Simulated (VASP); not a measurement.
# Sb (Pm-3m) in VASP: notebook

Runs on Sb. Level: PBEsol. Tasks: relaxation of cell and atoms, single point.

Program: VASP 6.6.1. These are calculated values, not measurements. Logs are shortened: lines on timing, memory, paths and dates and some standing lists are left out, and cuts for length are marked.

### Step 1. The cell of the first run

Symmetry: Pm-3m, No. 221, cubic system. The conventional cell has a = 3.115 Å, b = 3.115 Å, c = 3.115 Å, α = 90.00°, β = 90.00°, γ = 90.00°. Sb (site symmetry m-3m) has 6 Sb at 3.12 Å within 4.1 Å.

This isn't the form of Sb at room conditions, which is rhombohedral.

### Step 2. Relaxation of cell and atoms, PBEsol

INCAR reads:

```
ALGO = Normal ; EDIFF = 1E-7
EDIFFG = -0.005 ; ENCUT = 500
GGA = PS ; GGA_COMPAT = False
IBRION = 2 ; ISIF = 3
ISMEAR = -1 ; LASPH = True
LCHARG = False ; LREAL = False
LWAVE = False ; NELM = 120
NELMIN = 4 ; NSW = 60
PREC = Accurate ; SIGMA = 0.05
```

KPOINTS reads:

```
k-points
0
Gamma
  14 14 14
```

POSCAR reads:

```
Sb
1.0
    3.1154964611      0.0000000000      0.0000000000
    0.0000000000      3.1154964611      0.0000000000
    0.0000000000      0.0000000000      3.1154964611
Sb
1
Direct
    0.0000000000      0.0000000000      0.0000000000
```

Potentials or basis: VASP PAW PBE potentials, release 64 (Sb).

Started as:

```bash
cat potpaw_PBE.64/Sb/POTCAR > POTCAR
mpirun -np 1 vasp_std > vasp.out
```

OUTCAR:

```text
EDIFF = 1E-7
   EDIFFG = -0.005
   ENCUT = 500
   GGA = PS
   IBRION = 2
   ISIF = 3
   ISMEAR = -1
   LASPH = True
   LREAL = False
   NELM = 120
   NELMIN = 4
   NSW = 60
   PREC = Accurate

 ion  position               nearest neighbor table
   1  0.000  0.000  0.000-

  LATTYP: Found a simple cubic cell.
 ALAT       =     3.1154964611

  Lattice vectors:

 A1 = (   3.1154964611,   0.0000000000,   0.0000000000)
 A2 = (   0.0000000000,   3.1154964611,   0.0000000000)
 A3 = (   0.0000000000,   0.0000000000,   3.1154964611)

Analysis of symmetry for initial positions (statically):
=====================================================================
 Subroutine PRICEL returns:
 Original cell was already a primitive cell.

 Routine SETGRP: Setting up the symmetry group for a
 simple cubic supercell.

 Subroutine GETGRP returns: Found 48 space group operations
 (whereof 48 operations were pure point group operations)
 out of a pool of 48 trial point group operations.

The static configuration has the point symmetry O_h .

Analysis of symmetry for dynamics (positions and initial velocities):
=====================================================================
 Subroutine PRICEL returns:
 Original cell was already a primitive cell.

 Routine SETGRP: Setting up the symmetry group for a
 simple cubic supercell.

 Subroutine GETGRP returns: Found 48 space group operations
 (whereof 48 operations were pure point group operations)
 out of a pool of 48 trial point group operations.

The dynamic configuration has the point symmetry O_h .

 Subroutine INISYM returns: Found 48 space group operations
 (whereof 48 operations are pure point group operations),
 and found     1 'primitive' translations

----------------------------------------------------------------------------------------

                                     Primitive cell

  volume of cell :      30.2400

  direct lattice vectors                    reciprocal lattice vectors
     3.115496461  0.000000000  0.000000000     0.320976131  0.000000000  0.000000000
     0.000000000  3.115496461  0.000000000     0.000000000  0.320976131  0.000000000
     0.000000000  0.000000000  3.115496461     0.000000000  0.000000000  0.320976131

  length of vectors
     3.115496461  3.115496461  3.115496461     0.320976131  0.320976131  0.320976131

  position of ions in fractional coordinates (direct lattice)
     0.000000000  0.000000000  0.000000000
[... 79 lines left out ...]
   NSW    =     60    number of steps for IOM
   IBRION =      2    ionic relax: 0-MD 1-quasi-New 2-CG
   NFREE  =      1    steps in history (QN), initial steepest desc. (CG)
   ISIF   =      3    stress and relaxation
   ISYM   =      2    0-nonsym 1-usesym 2-fastsym
   POTIM  = 0.5000    time-step for ionic-motion
   TEBEG  =    0.0;   TEEND  =   0.0 temperature during run
   PSTRESS=    0.0 pullay stress
   NELECT =       5.0000    total number of electrons
   NUPDOWN=      -1.0000    fix difference up-down
   EMIN   =  10.00;   EMAX   =-10.00  energy-range for DOS
   EFERMI =   0.00;   METHOD = LEGACY
   ISMEAR =    -1;   SIGMA  =   0.05  broadening in eV -4-tet -1-fermi 0-gaus
   EFERMI_NEDOS =   21; number of points for ismear=-14 and -15
   IALGO  =     38    algorithm
   IMIX   =      4    mixing-type and parameters
     AMIX     =   0.40;   BMIX     =  1.00
     AMIX_MAG =   1.60;   BMIX_MAG =  1.00
  volume/ion in A,a.u.               =      30.24       204.07
  Fermi-wavevector in a.u.,A,eV,Ry     =   0.898540  1.697995 10.985000  0.807375
  Thomas-Fermi vector in A             =   2.021262
   LORBIT       =      0    0 simple, 1 ext, 2 COOP (PROOUT), +10 PAW based schemes
   GGA     = PS    functional components
   LHFCALC =     F    Hartree Fock is set to
   AEXX    =    0.0000 exact exchange contribution
   IVDW    =     0    specifies the selected vdW correction
   LEPSILON=     F    determine dielectric tensor
   LRPA    =     F    only Hartree local field effects (RPA)
 conjugate gradient relaxation of ions
 non-spin polarized calculation
  energy-cutoff  :      500.00
  volume of cell :       30.24
 maximum number of plane-waves:       804
 NGX is ok and might be reduce to    24

--------------------------------------- Ionic step        1  -------------------------------------------

 number of electron       4.9999999 magnetization

 Free energy of the ion-electron system (eV)
  ---------------------------------------------------
  ext. energy  EPLUGINS =         0.00000000
  ---------------------------------------------------
  free energy    TOTEN  =        -4.52488772 eV

  energy without entropy =       -4.51924365  energy(sigma->0) =       -4.52206568

------------------------ aborting loop because EDIFF is reached ----------------------------------------

  FORCE on cell =-STRESS in cart. coord.  units (eV):
  Direction    XX          YY          ZZ          XY          YZ          ZX
  --------------------------------------------------------------------------------------
  -------------------------------------------------------------------------------------
  Total       -0.5255865     -0.5255865     -0.5255865      0.0000000      0.0000000     -0.0000000
  in kB      -27.8466526    -27.8466526    -27.8466526      0.0000000      0.0000000     -0.0000000
  external PRESSURE =     -27.8466526 kB  Pullay stress =       0.0000000 kB
[... 22 lines left out ...]
--------------------------------------- Ionic step        2  -------------------------------------------

 number of electron       5.0000000 magnetization

 E-fermi :   7.7598     XC(G=0): -10.0221

 val. band max:        7.7506422958   @ k =   0.4286   0.4286   0.3571
 cond. band min:       7.8018437334   @ k =   0.5000   0.2857   0.2143
 fundamental gap:      0.0512014376
 Fermi energy:         7.7598170424

 k-point     1 :       0.0000    0.0000    0.0000
  band No.  band energies     occupation
      1      -5.0991      2.00000
      2      11.2297      0.00000
      3      11.2297      0.00000
      4      11.2297      0.00000
      5      14.8258      0.00000
      6      14.8258      0.00000
[... 241 lines left out ...]
--------------------------------------- Ionic step        3  -------------------------------------------

 number of electron       4.9999999 magnetization

 Free energy of the ion-electron system (eV)
  ---------------------------------------------------
  ext. energy  EPLUGINS =         0.00000000
  ---------------------------------------------------
  free energy    TOTEN  =        -4.53844727 eV

  energy without entropy =       -4.53285469  energy(sigma->0) =       -4.53565098

 E-fermi :   7.4014     XC(G=0):  -9.9086

 val. band max:        7.3914604520   @ k =   0.2857   0.2143   0.0000
 cond. band min:       7.4449887383   @ k =   0.5000   0.2857   0.2143
 fundamental gap:      0.0535282862
 Fermi energy:         7.4014430580

 k-point     1 :       0.0000    0.0000    0.0000
  band No.  band energies     occupation
      1      -5.2315      2.00000
      2      10.8130      0.00000
      3      10.8130      0.00000
      4      10.8130      0.00000
      5      14.4469      0.00000
      6      14.4469      0.00000
[... 235 lines left out ...]
  FREE ENERGIE OF THE ION-ELECTRON SYSTEM (eV)
  ---------------------------------------------------
  free  energy   TOTEN  =        -4.5384472692 eV

  energy  without entropy=       -4.5328546855  energy(sigma->0) =       -4.53565098

 reached required accuracy - stopping structural energy minimisation
```

OSZICAR:

```text
N       E                     dE             d eps       ncg     rms          rms(c)
DAV:   1     0.735253873598E+01    0.73525E+01   -0.16346E+03  1440   0.529E+02
DAV:   2    -0.431627480535E+01   -0.11669E+02   -0.11100E+02  1992   0.729E+01
DAV:   3    -0.452532372582E+01   -0.20905E+00   -0.20843E+00  1722   0.106E+01
[... 24 lines left out ...]
DAV:   4    -0.453845189208E+01    0.55587E-06   -0.36453E-05  1668   0.567E-02    0.459E-02
DAV:   5    -0.453844793174E+01    0.39603E-05   -0.32288E-06  1536   0.157E-02    0.198E-02
DAV:   6    -0.453844741035E+01    0.52139E-06   -0.10138E-07  1632   0.325E-03    0.514E-03
DAV:   7    -0.453844727618E+01    0.13417E-06   -0.82880E-09   750   0.620E-04    0.849E-05
DAV:   8    -0.453844726918E+01    0.70001E-08   -0.96726E-10   720   0.286E-04
   3 F= -.45384473E+01 E0= -.45356510E+01  d E =-.135595E-01
```

Wall time 39 s (1 thread of Intel Xeon 8259CL, shared host); peak memory 0.16 GiB.

What came out:

```yaml
Free_energy: -4.5384 eV
Relaxed_volume: 28.75 Å³/atom
Relaxed_cell: a = 3.064 Å, b = 3.064 Å, c = 3.064 Å, α = 90.00°, β = 90.00°, γ = 90.00°
Space_group_after_relaxing_to_0.1_Å: Pm-3m (No. 221)
Energy_gained_by_relaxing: 13.6 meV/atom
Ionic_steps: 3
Pressure_after_relaxing: 0.0 GPa
Band_gap_on_the_k_mesh: zero (an odd number of electrons rules out a gap without spin polarisation)
```

Step by step:
| step | energy change (eV) | largest force (eV/Å) | pressure (GPa) | volume (Å³) |
| --- | --- | --- | --- | --- |
| 1 | 0.0000 | 0.0000 | -2.78 | 30.24 |
| 2 | -0.0096 | 0.0000 | 1.74 | 28.00 |
| 3 | -0.0136 | 0.0000 | 0.00 | 28.75 |

Final structure:
```
Sb
1.0
     3.06351    0.00000    0.00000
     0.00000    3.06351    0.00000
     0.00000    0.00000    3.06351
Sb
1
Direct
  0.00000 0.00000 0.00000
```

Caveat: the PAW data sets were made with another functional, which shifts forces and pressure a little; spin-orbit coupling is left out, which moves the levels of the heavy elements; an odd number of electrons without spin polarisation forces a metal; a magnetic or distorted state may lie lower.

### Step 3. Single point, PBEsol

This run uses another cell than the first one, of 14.92 Å³/atom.

INCAR reads:

```
SYSTEM = Sb
ALGO = Normal
EDIFF = 1E-6
ENCUT = 500
GGA = PS
GGA_COMPAT = .FALSE.
ISIF = 2
ISMEAR = -1
ISYM = 0
LASPH = .TRUE.
LCHARG = .TRUE.
LELF = .TRUE.
LREAL = .FALSE.
LVHAR = .TRUE.
LWAVE = .FALSE.
NBANDS = 8
NELM = 120
PREC = Accurate
SIGMA = 0.05
```

KPOINTS reads:

```
k-points
0
G
  14 14 14
  0 0 0
```

POSCAR reads:

```
Sb
1.0
    2.4619456936      0.0000000000      0.0000000000
    0.0000000000      2.4619456936      0.0000000000
    0.0000000000      0.0000000000      2.4619456936
Sb
1
Direct
    0.0000000000      0.0000000000      0.0000000000
```

Potentials or basis: VASP PAW PBE potentials, release 64 (Sb).

Started as:

```bash
cat potpaw_PBE.64/Sb/POTCAR > POTCAR
mpirun -np 1 vasp_std > vasp.out
```

OUTCAR:

```text
SYSTEM = Sb
   EDIFF = 1E-6
   ENCUT = 500
   GGA = PS
   ISIF = 2
   ISMEAR = -1
   ISYM = 0
   LASPH = .TRUE.
   LREAL = .FALSE.
   NELM = 120
   PREC = Accurate

 ion  position               nearest neighbor table
   1  0.000  0.000  0.000-

IMPORTANT INFORMATION: All symmetrisations will be switched off!
NOSYMM: (Re-)initialisation of all symmetry stuff for point group C_1.

----------------------------------------------------------------------------------------

                                     Primitive cell

  volume of cell :      14.9223

  direct lattice vectors                    reciprocal lattice vectors
     2.461945694  0.000000000  0.000000000     0.406182802  0.000000000  0.000000000
     0.000000000  2.461945694  0.000000000     0.000000000  0.406182802  0.000000000
     0.000000000  0.000000000  2.461945694     0.000000000  0.000000000  0.406182802

  length of vectors
     2.461945694  2.461945694  2.461945694     0.406182802  0.406182802  0.406182802

  position of ions in fractional coordinates (direct lattice)
     0.000000000  0.000000000  0.000000000

  ion indices of the primitive-cell ions
   primitive index   ion index
                 1           1

----------------------------------------------------------------------------------------

 KPOINTS: k-points

Automatic generation of k-mesh.
 Grid dimensions read from file:
 generate k-points for:   14   14   14

 Generating k-lattice:

  Cartesian coordinates                     Fractional coordinates (reciprocal lattice)
     0.029013057  0.000000000  0.000000000     0.071428571  0.000000000  0.000000000
     0.000000000  0.029013057  0.000000000     0.000000000  0.071428571  0.000000000
     0.000000000  0.000000000  0.029013057     0.000000000  0.000000000  0.071428571

  Length of vectors
     0.029013057  0.029013057  0.029013057

  Shift w.r.t. Gamma in fractional coordinates (k-lattice)
     0.000000000  0.000000000  0.000000000

 Subroutine IBZKPT returns following result:
 ===========================================

 Found   1376 irreducible k-points:

 Following reciprocal coordinates:
            Coordinates               Weight
  0.000000  0.000000  0.000000      1.000000
  0.071429  0.000000  0.000000      2.000000
  0.000000  0.071429  0.000000      2.000000
  0.000000  0.000000  0.071429      2.000000
  0.142857  0.000000  0.000000      2.000000
  0.000000  0.142857  0.000000      2.000000
[... 16 lines left out ...]
  0.071429  0.071429  0.000000      2.000000
  0.000000  0.071429  0.071429      2.000000
 [... further k-points ...]
   k-points           NKPTS =   1376   k-points in BZ     NKDIM =   1376   number of bands    NBANDS=      8
   number of dos      NEDOS =    301   number of ions     NIONS =      1
   total plane-waves  NPLWV =   5832
   dimension x,y,z NGX =    18 NGY =   18 NGZ =   18
   dimension x,y,z NGXF=    36 NGYF=   36 NGZF=   36
   ions per type =               1
   NGX,Y,Z   is equivalent  to a cutoff of  12.15, 12.15, 12.15 a.u.
   NGXF,Y,Z  is equivalent  to a cutoff of  24.31, 24.31, 24.31 a.u.
 SYSTEM =  Sb
   PREC   = accura    normal or accurate (medium, high low for compatibility)
   ISTART =      0    job   : 0-new  1-cont  2-samecut
   ICHARG =      2    charge: 1-file 2-atom 10-const
   ISPIN  =      1    spin polarized calculation?
   LNONCOLLINEAR =      F non collinear calculations
   LSORBIT =      F    spin-orbit coupling
   LASPH  =      T    aspherical Exc in radial PAW
   ENCUT  =  500.0 eV  36.75 Ry    6.06 a.u.   4.49  4.49  4.49*2*pi/ulx,y,z
   NELM   =    120;   NELMIN=  2; NELMDL= -5     # of ELM steps
   EDIFF  = 0.1E-05   stopping-criterion for ELM
   LREAL  =      F    real-space projection
   EDIFFG = 0.1E-04   stopping-criterion for IOM
   NSW    =      0    number of steps for IOM
   IBRION =     -1    ionic relax: 0-MD 1-quasi-New 2-CG
   NFREE  =      0    steps in history (QN), initial steepest desc. (CG)
   ISIF   =      2    stress and relaxation
   ISYM   =      0    0-nonsym 1-usesym 2-fastsym
   POTIM  = 0.5000    time-step for ionic-motion
   TEBEG  =    0.0;   TEEND  =   0.0 temperature during run
   PSTRESS=    0.0 pullay stress
   NELECT =       5.0000    total number of electrons
   NUPDOWN=      -1.0000    fix difference up-down
   EMIN   =  10.00;   EMAX   =-10.00  energy-range for DOS
   EFERMI =   0.00;   METHOD = LEGACY
   ISMEAR =    -1;   SIGMA  =   0.05  broadening in eV -4-tet -1-fermi 0-gaus
   EFERMI_NEDOS =   21; number of points for ismear=-14 and -15
   IALGO  =     38    algorithm
   IMIX   =      4    mixing-type and parameters
     AMIX     =   0.40;   BMIX     =  1.00
     AMIX_MAG =   1.60;   BMIX_MAG =  1.00
  volume/ion in A,a.u.               =      14.92       100.70
  Fermi-wavevector in a.u.,A,eV,Ry     =   1.137068  2.148747 17.591288  1.292923
  Thomas-Fermi vector in A             =   2.273773
   LORBIT       =      0    0 simple, 1 ext, 2 COOP (PROOUT), +10 PAW based schemes
   GGA     = PS    functional components
   LHFCALC =     F    Hartree Fock is set to
   AEXX    =    0.0000 exact exchange contribution
   IVDW    =     0    specifies the selected vdW correction
   LEPSILON=     F    determine dielectric tensor
   LRPA    =     F    only Hartree local field effects (RPA)
 non-spin polarized calculation
  energy-cutoff  :      500.00
  volume of cell :       14.92
 maximum number of plane-waves:       389
 NGX is ok and might be reduce to    18

 number of electron       4.9999999 magnetization

 Free energy of the ion-electron system (eV)
  ---------------------------------------------------
  ext. energy  EPLUGINS =         0.00000000
  ---------------------------------------------------
  free energy    TOTEN  =        -0.08741548 eV

  energy without entropy =       -0.08400643  energy(sigma->0) =       -0.08571095

 E-fermi :  19.2108     XC(G=0): -12.9662

 val. band max:       19.2018253185   @ k =  -0.2857   0.5000   0.0000
 cond. band min:      19.2775205867   @ k =  -0.2143  -0.2857  -0.4286
 fundamental gap:      0.0756952681
 Fermi energy:        19.2108122866

 k-point     1 :       0.0000    0.0000    0.0000
  band No.  band energies     occupation
      1      -1.0533      2.00000
      2      23.9130      0.00000
      3      23.9130      0.00000
      4      23.9130      0.00000
      5      27.3718      0.00000
      6      27.3718      0.00000
      7      32.1817      0.00000
      8      40.3193      0.00000

 k-point     2 :       0.0714    0.0000    0.0000
  band No.  band energies     occupation
      1      -0.9148      2.00000
      2      22.2179      0.00000
      3      24.0827      0.00000
      4      24.0827      0.00000
      5      27.4176      0.00000
      6      28.4396      0.00000
      7      32.8721      0.00000
      8      39.5255      0.00000

 k-point     3 :       0.0000    0.0714    0.0000
  band No.  band energies     occupation
      1      -0.9148      2.00000
      2      22.2179      0.00000
      3      24.0827      0.00000
      4      24.0827      0.00000
      5      27.4176      0.00000
      6      28.4396      0.00000
      7      32.8721      0.00000
      8      39.5255      0.00000
[... 210 lines left out ...]
 k-point    23 :       0.0714    0.0714    0.0000
  band No.  band energies     occupation
      1      -0.7764      2.00000
      2      22.1560      0.00000
      3      22.5950      0.00000
      4      24.2525      0.00000
      5      27.9571      0.00000
      6      29.1727      0.00000
      7      33.4253      0.00000
      8      38.2898      0.00000

 k-point    24 :       0.0000    0.0714    0.0714
  band No.  band energies     occupation
      1      -0.7764      2.00000
      2      22.1560      0.00000
      3      22.5950      0.00000
      4      24.2525      0.00000
      5      27.9571      0.00000
      6      29.1727      0.00000
      7      33.4253      0.00000
      8      38.2898      0.00000

 [... further k-points ...]

------------------------ aborting loop because EDIFF is reached ----------------------------------------

  FORCE on cell =-STRESS in cart. coord.  units (eV):
  Direction    XX          YY          ZZ          XY          YZ          ZX
  --------------------------------------------------------------------------------------
  -------------------------------------------------------------------------------------
  Total       17.6620691     17.6620683     17.6620693      0.0000000      0.0000000     -0.0000000
  in kB     1896.3424021   1896.3423145   1896.3424196      0.0000015      0.0000018     -0.0000004
  external PRESSURE =    1896.3423787 kB  Pullay stress =       0.0000000 kB

 VOLUME and BASIS-vectors are now :
 -----------------------------------------------------------------------------
  energy-cutoff  :      500.00
  volume of cell :       14.92
      direct lattice vectors                 reciprocal lattice vectors
     2.461945694  0.000000000  0.000000000     0.406182802  0.000000000  0.000000000
     0.000000000  2.461945694  0.000000000     0.000000000  0.406182802  0.000000000
     0.000000000  0.000000000  2.461945694     0.000000000  0.000000000  0.406182802

 POSITION                                       TOTAL-FORCE (eV/Angst)
 -----------------------------------------------------------------------------------
      0.00000      0.00000      0.00000         0.000000      0.000000     -0.000000
 -----------------------------------------------------------------------------------
    total drift:                                0.000000      0.000000     -0.000000

  FREE ENERGIE OF THE ION-ELECTRON SYSTEM (eV)
  ---------------------------------------------------
  free  energy   TOTEN  =        -0.0874154798 eV

  energy  without entropy=       -0.0840064291  energy(sigma->0) =       -0.08571095
```

Wall time 2.1 min (1 thread of Intel Xeon 8259CL, shared host); peak memory 0.25 GiB.

What came out:

```yaml
Free_energy: -0.0874 eV
Pressure: 189.6 GPa
Band_gap_on_the_k_mesh: zero (an odd number of electrons rules out a gap without spin polarisation)
```

Caveat: the cell stands under pressure; the PAW data sets were made with another functional, which shifts forces and pressure a little; spin-orbit coupling is left out, which moves the levels of the heavy elements; an odd number of electrons without spin polarisation forces a metal; a magnetic or distorted state may lie lower.

The gap in the log of VASP goes by the Fermi energy; the results here count the filled bands.